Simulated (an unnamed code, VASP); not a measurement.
# One calculation of SiSnO4, two programs

POSCAR

```
SiSnO4
1.0
    3.1251243502     -3.2108583903      0.0000000000
    3.1251243502      3.2108583903      0.0000000000
    0.0000000000      0.0000000000      2.9445993363
Si Sn O
1 1 4
Direct
    0.5000000000      0.5000000000      0.5000000000
    0.0000000000      0.0000000000      0.0000000000
    0.2194834563      0.2194834563      0.5000000000
    0.7805165437      0.7805165437      0.5000000000
    0.6775767263      0.3224232737      0.0000000000
    0.3224232737      0.6775767263      0.0000000000
```

Contents of INCAR.step1:

```
SYSTEM = SiSnO4
PREC = Accurate
ENCUT = 520
EDIFF = 1E-5
ISMEAR = 0
SIGMA = 0.01
LREAL = .False.
LASPH = .True.
NELM = 80
ALGO = Normal
ISIF = 2
LWAVE = .True.
GGA = PE
NBANDS = 30
KPAR = 4
```

The input INCAR.step2:

```
SYSTEM = SiSnO4
PREC = Accurate
ENCUT = 520
EDIFF = 1E-6
ISMEAR = 0
SIGMA = 0.01
LREAL = .False.
LASPH = .True.
NELM = 80
ALGO = Normal
ISIF = 2
LWAVE = .False.
LCHARG = .True.
GGA = PE
LHFCALC = .True.
AEXX = 0.25
PRECFOCK = Fast
LVHAR = .True.
ISTART = 1
NBANDS = 30
KPAR = 4
```

The input KPOINTS:

```
regular mesh
0
Gamma
  4 4 6
  0 0 0
```

Input for the unnamed code:

```yaml
crystal:
  lattice:
    - [3.1251243502, -3.2108583903, 0.0]
    - [3.1251243502, 3.2108583903, 0.0]
    - [0.0, 0.0, 2.9445993363]
  atoms:
    - { symbol: Si, position: [0.5, 0.5, 0.5] }
    - { symbol: Sn, position: [0.0, 0.0, 0.0] }
    - { symbol: O, position: [0.2194834563, 0.2194834563, 0.5] }
    - { symbol: O, position: [0.7805165437, 0.7805165437, 0.5] }
    - { symbol: O, position: [0.6775767263, 0.3224232737, 0.0] }
    - { symbol: O, position: [0.3224232737, 0.6775767263, 0.0] }
kpoints:
  mp_grid: { grid: [4, 4, 6] }
  band_path:
    path:
      - [0.0, 0.0, 0.0]
      - [-0.5, 0.5, 0.0]
      - [-0.4868275979, 0.5131724021, 0.0]
      - [0.4868275979, 0.4868275979, 0.0]
      - [0.0, 0.0, 0.5]
      - [0.4868275979, 0.4868275979, 0.5]
      - [-0.4868275979, 0.5131724021, 0.5]
      - [-0.5, 0.5, 0.5]
      - [0.0, 0.5, 0.0]
    npoints: 1
hamiltonian:
  xc: pbe0
scf:
  occupations: { method: fixed }
  n_extra_bands: 5
output:
  forces: true
  stress: true
  eigenvalues: true
```

Alike in both runs: task single point; functional PBE0; k mesh 4 × 4 × 6; no spin polarisation.

|  | VASP | unnamed code |
| --- | --- | --- |
| version | VASP 6.6.1 | unnamed code |
| potentials or method | VASP PAW PBE potentials, release 64 (Si, Sn_d, O) | plane waves, PAW |
| plane-wave cutoff (eV) | 520 | 420 |
| occupations | gaussian, width 0.01 eV | fixed |
| valence electrons in the cell | 42 | 42 |

|  | VASP | unnamed code | unnamed code less VASP |
| --- | --- | --- | --- |
| gap on the k mesh at the Fermi level (eV) | 4.90 | 4.89 | -0.004 |
| pressure (GPa) | -1.3 | -1.8 | -0.44 |
| traceless stress, the component that is largest in VASP (GPa) | 0.38 | 0.45 | +0.069 |
| rms of the force components (eV/Å) | 0.025 | 0.038 | +0.0133 |

Atom by atom the forces differ by 0.025 eV/Å (rms over components). The unnamed code's warnings: stress exchange threshold loose, stress scf threshold loose.

How long it took:

|  | unnamed code | VASP |
| --- | --- | --- |
| wall time | 42 s | not given |
| run on | 2 threads | 4 cores (one MPI rank each) |
| processor | AMD EPYC 7R13 (Zen 3) | Intel Xeon 6975P-C (Granite Rapids) |
| GPUs | 1 NVIDIA H100 GPU | none |
| launch command | not recorded | `mpirun -np 4 vasp_std > vasp.out` |

Each run was timed once on a shared host, so it is rough. A time includes anything else that the run computed. The unnamed code was a development build.
